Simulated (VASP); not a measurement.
# SnTe (rocksalt type) (Fm-3m) in VASP: further runs, part 2 of 2

VASP 6.6.1. Earlier steps stand in the parts before.

### 3 Single point, LDA (21.82 Å³/atom)

This run uses another cell than the first one, of 21.82 Å³/atom.

The input, INCAR:

```
PREC     = Accurate       # precision mode
ENCUT    = 500            # plane-wave cutoff, eV
EDIFF    = 1E-6           # SCF threshold, eV
ISMEAR   = -1             # smearing method
SIGMA    = 0.08           # smearing width, eV
LREAL    = False          # projectors in reciprocal space
LASPH    = True           # aspherical terms in the spheres
NELM     = 120            # most SCF steps
ALGO     = Normal         # electronic algorithm
ISIF     = 2              # what is computed and relaxed
LWAVE    = False          # write WAVECAR
LCHARG   = False          # write CHGCAR
GGA      = CA             # functional
NBANDS   = 17             # bands
GGA_COMPAT= False
```

The input, KPOINTS:

```
regular mesh
0
Gamma
  13 13 13
```

The input, POSCAR:

```
SnTe
1.0
    0.0000000000      2.7942934097      2.7942934097
    2.7942934097      0.0000000000      2.7942934097
    2.7942934097      2.7942934097      0.0000000000
Sn Te
1 1
Direct
    0.0000000000      0.0000000000      0.0000000000
    0.5000000000      0.5000000000      0.5000000000
```

Potentials or basis: VASP PAW LDA potentials, release 64 (Sn_d, Te).

The run is started by

```
$ cat potpaw_LDA.64/Sn_d/POTCAR potpaw_LDA.64/Te/POTCAR > POTCAR
$ mpirun -np 1 vasp_std > vasp.out
```

Run time: 42 s. Hardware: 1 thread of Intel Xeon 8481C, shared host; peak memory 0.19 GiB.

The run converged. Its results:

| Quantity | Value |
| --- | --- |
| Free energy | -7.4762 eV |
| Pressure | 34.2 GPa |

Levels at points of the mesh, in eV from the Fermi level:
```tsv
k point	band 8	band 9	band 10	band 11	band 12	band 13
(0.00, 0.00, 0.00)	-3.14	-3.14	-2.74	4.05	4.05	4.05
```

Caveat: this odd mesh misses L, so gap, dielectric constants and Born charges aren't listed; the cell stands under pressure; spin-orbit coupling is left out, which moves the levels of the heavy elements.

### 4 Single point, LDA (16.67 Å³/atom)

This run uses another cell than the first one, of 16.67 Å³/atom.

The input, INCAR:

```
SYSTEM = SnTe
PREC = Accurate ; ENCUT = 500
EDIFF = 1E-6 ; ISMEAR = -1
SIGMA = 0.08 ; LREAL = .False.
LASPH = .True. ; NELM = 120
ALGO = Normal ; ISIF = 2
LWAVE = .False. ; LCHARG = .True.
LELF = .True. ; LVHAR = .True.
NBANDS = 17 ; GGA_COMPAT = .False.
```

The input, KPOINTS:

```
Automatic mesh
0
Gamma
  13 13 13
  0 0 0
```

The input, POSCAR:

```
SnTe
1.0
    0.0000000000      2.5543598004      2.5543598004
    2.5543598004      0.0000000000      2.5543598004
    2.5543598004      2.5543598004      0.0000000000
Sn Te
1 1
Direct
    0.0000000000      0.0000000000      0.0000000000
    0.5000000000      0.5000000000      0.5000000000
```

The run is started by

```
$ cat potpaw_LDA.64/Sn_d/POTCAR potpaw_LDA.64/Te/POTCAR > POTCAR
$ mpirun -np 1 vasp_std > vasp.out
```

Run time: 43 s. Hardware: 1 thread of Intel Xeon 8481C, shared host; peak memory 0.18 GiB.

It converged, with:

| Property | Result |
| --- | --- |
| Free energy | -3.1734 eV |
| Pressure | 116.4 GPa |

Levels at points of the mesh, in eV from the Fermi level:
| k point | band 8 | band 9 | band 10 | band 11 | band 12 | band 13 |
| --- | --- | --- | --- | --- | --- | --- |
| (0.00, 0.00, 0.00) | -3.76 | -3.76 | 0.07 | 3.85 | 3.85 | 3.85 |

Caveat: this odd mesh misses L, so gap, dielectric constants and Born charges aren't listed; the cell stands under pressure; spin-orbit coupling is left out, which moves the levels of the heavy elements.

### 5 Single point, LDA (19.39 Å³/atom)

This run uses another cell than the first one, of 19.39 Å³/atom.

The input, INCAR:

```
  ALGO = Normal
  EDIFF = 1E-6
  ENCUT = 500
  GGA_COMPAT = F
  ISIF = 2
  ISMEAR = -1
  LASPH = T
  LCHARG = F
  LREAL = F
  LWAVE = F
  NBANDS = 17
  NELM = 120
  PREC = Accurate
  SIGMA = 0.08
```

The input, KPOINTS:

```
k-points
0
Gamma
  13 13 13
```

The input, POSCAR:

```
SnTe
1.0
    0.0000000000      2.6867123129      2.6867123129
    2.6867123129      0.0000000000      2.6867123129
    2.6867123129      2.6867123129      0.0000000000
Sn Te
1 1
Direct
    0.0000000000      0.0000000000      0.0000000000
    0.5000000000      0.5000000000      0.5000000000
```

The run is started by

```
$ cat potpaw_LDA.64/Sn_d/POTCAR potpaw_LDA.64/Te/POTCAR > POTCAR
$ mpirun -np 1 vasp_std > vasp.out
```

It took 30 s on 1 thread of Intel Xeon 8481C, shared host; peak memory 0.18 GiB.

Results (log left out):

```yaml
Free_energy: -6.0785 eV
Pressure: 60.5 GPa
```

Levels at points of the mesh, in eV from the Fermi level:
| k point | band 6 | band 7 | band 8 | band 9 | band 10 | band 11 | band 12 | band 13 | band 14 | band 15 |
| --- | --- | --- | --- | --- | --- | --- | --- | --- | --- | --- |
| (0.00, 0.00, 0.00) | -17.42 | -3.49 | -3.49 | -3.49 | -1.73 | 3.92 | 3.92 | 3.92 | 4.26 | 4.26 |

Caveat: this odd mesh misses L, so gap, dielectric constants and Born charges aren't listed; the cell stands under pressure; spin-orbit coupling is left out, which moves the levels of the heavy elements.

### 6 Single point, LDA (19.39 Å³/atom)

This run uses another cell than the first one, of 19.39 Å³/atom.

The input, INCAR:

```
SYSTEM = SnTe
PREC     = Accurate       ! precision mode
ENCUT    = 500            ! plane-wave cutoff, eV
EDIFF    = 1E-6           ! SCF threshold, eV
ISMEAR   = -1             ! smearing method
SIGMA    = 0.08           ! smearing width, eV
LREAL    = .False.        ! projectors in reciprocal space
LASPH    = .True.         ! aspherical terms in the spheres
NELM     = 120            ! most SCF steps
ALGO     = Normal         ! electronic algorithm
ISIF     = 2              ! what is computed and relaxed
LWAVE    = .False.        ! write WAVECAR
LCHARG   = .False.        ! write CHGCAR
NBANDS   = 17             ! bands
GGA_COMPAT= .False.
```

The input, KPOINTS:

```
Automatic mesh
0
Gamma
  13 13 13
  0 0 0
```

POSCAR is that of step 5.

Potentials or basis: VASP PAW LDA potentials, release 64 (Sn_d, Te).

The run is started by

```
$ cat potpaw_LDA.64/Sn_d/POTCAR potpaw_LDA.64/Te/POTCAR > POTCAR
$ mpirun -np 1 vasp_std > vasp.out
```

OUTCAR:

```text
SYSTEM = SnTe
   PREC = Accurate
   ENCUT = 500
   EDIFF = 1E-6
   ISMEAR = -1
   LREAL = .False.
   LASPH = .True.
   NELM = 120
   ISIF = 2

 ion  position               nearest neighbor table
   1  0.000  0.000  0.000-   2 2.69   2 2.69   2 2.69   2 2.69   2 2.69   2 2.69
   2  0.500  0.500  0.500-   1 2.69   1 2.69   1 2.69   1 2.69   1 2.69   1 2.69

  LATTYP: Found a face centered cubic cell.
 ALAT       =     5.3734246258

  Lattice vectors:

 A1 = (   0.0000000000,   2.6867123129,   2.6867123129)
 A2 = (   2.6867123129,   0.0000000000,   2.6867123129)
[... 665 lines left out ...]

  FORCE on cell =-STRESS in cart. coord.  units (eV):
  Direction    XX          YY          ZZ          XY          YZ          ZX
  --------------------------------------------------------------------------------------
  -------------------------------------------------------------------------------------
  Total       14.6428680     14.6428680     14.6428680     -0.0000000      0.0000000     -0.0000000
  in kB      604.8438069    604.8438069    604.8438069     -0.0000000      0.0000000     -0.0000000
  external PRESSURE =     604.8438069 kB  Pullay stress =       0.0000000 kB

 VOLUME and BASIS-vectors are now :
 -----------------------------------------------------------------------------
  energy-cutoff  :      500.00
  volume of cell :       38.79
      direct lattice vectors                 reciprocal lattice vectors
     0.000000000  2.686712313  2.686712313    -0.186101057  0.186101057  0.186101057
     2.686712313  0.000000000  2.686712313     0.186101057 -0.186101057  0.186101057
     2.686712313  2.686712313  0.000000000     0.186101057  0.186101057 -0.186101057

 POSITION                                       TOTAL-FORCE (eV/Angst)
 -----------------------------------------------------------------------------------
      0.00000      0.00000      0.00000         0.000000     -0.000000      0.000000
      2.68671      2.68671      2.68671        -0.000000      0.000000     -0.000000
 -----------------------------------------------------------------------------------
    total drift:                               -0.000000      0.000000      0.000000

  FREE ENERGIE OF THE ION-ELECTRON SYSTEM (eV)
  ---------------------------------------------------
  free  energy   TOTEN  =        -6.0785134373 eV

  energy  without entropy=       -6.0654316663  energy(sigma->0) =       -6.07197255
```

OSZICAR:

```text
N       E                     dE             d eps       ncg     rms          rms(c)
DAV:   1     0.131432088586E+03    0.13143E+03   -0.94416E+03  2940   0.155E+03
DAV:   2     0.461711763107E+01   -0.12681E+03   -0.12297E+03  3137   0.361E+02
DAV:   3    -0.593935918388E+01   -0.10556E+02   -0.10383E+02  3565   0.880E+01
DAV:   4    -0.618754884077E+01   -0.24819E+00   -0.24792E+00  3484   0.138E+01
DAV:   5    -0.619548490595E+01   -0.79361E-02   -0.79354E-02  3933   0.249E+00    0.128E+01
DAV:   6    -0.611805418142E+01    0.77431E-01   -0.19152E-02  3423   0.101E+00    0.780E+00
DAV:   7    -0.607880078944E+01    0.39253E-01   -0.30015E-02  3462   0.114E+00    0.194E-01
DAV:   8    -0.607851330062E+01    0.28749E-03   -0.22249E-03  3428   0.372E-01    0.848E-02
DAV:   9    -0.607851399462E+01   -0.69400E-06   -0.10387E-04  3844   0.756E-02    0.379E-02
DAV:  10    -0.607851343734E+01    0.55728E-06   -0.38560E-06  3600   0.162E-02
   1 F= -.60785134E+01 E0= -.60719726E+01  d E =-.130818E-01
```

Run time: 27 s. Hardware: 1 thread of Intel Xeon 8481C, shared host; peak memory 0.18 GiB.

What came out:

```
Free energy : -6.0785 eV
Pressure    : 60.5 GPa
```

Caveat: this odd mesh misses L, so gap, dielectric constants and Born charges aren't listed; the cell stands under pressure; spin-orbit coupling is left out, which moves the levels of the heavy elements.

### 7 Summary

| cell | pressure (GPa) |
| --- | --- |
| a = 4.319 Å, angles 60.0°, 2 atoms | 3.6 |
| a = 3.952 Å, angles 60.0°, 2 atoms | 34.2 |
| a = 3.612 Å, angles 60.0°, 2 atoms | 116.4 |
| a = 3.800 Å, angles 60.0°, 2 atoms | 60.5 |

Alike in all rows: task single point; level LDA; potentials or basis VASP PAW LDA potentials, release 64 (Sn_d, Te); no spin polarisation; k mesh 13 × 13 × 13; cutoff (eV) 500; smearing fermi-dirac 0.08 eV.

Caveats: the cell stands under pressure; spin-orbit coupling is left out, which moves the levels of the heavy elements.

Total energies depend on the potentials used, so only differences within one code and one set of settings carry meaning.
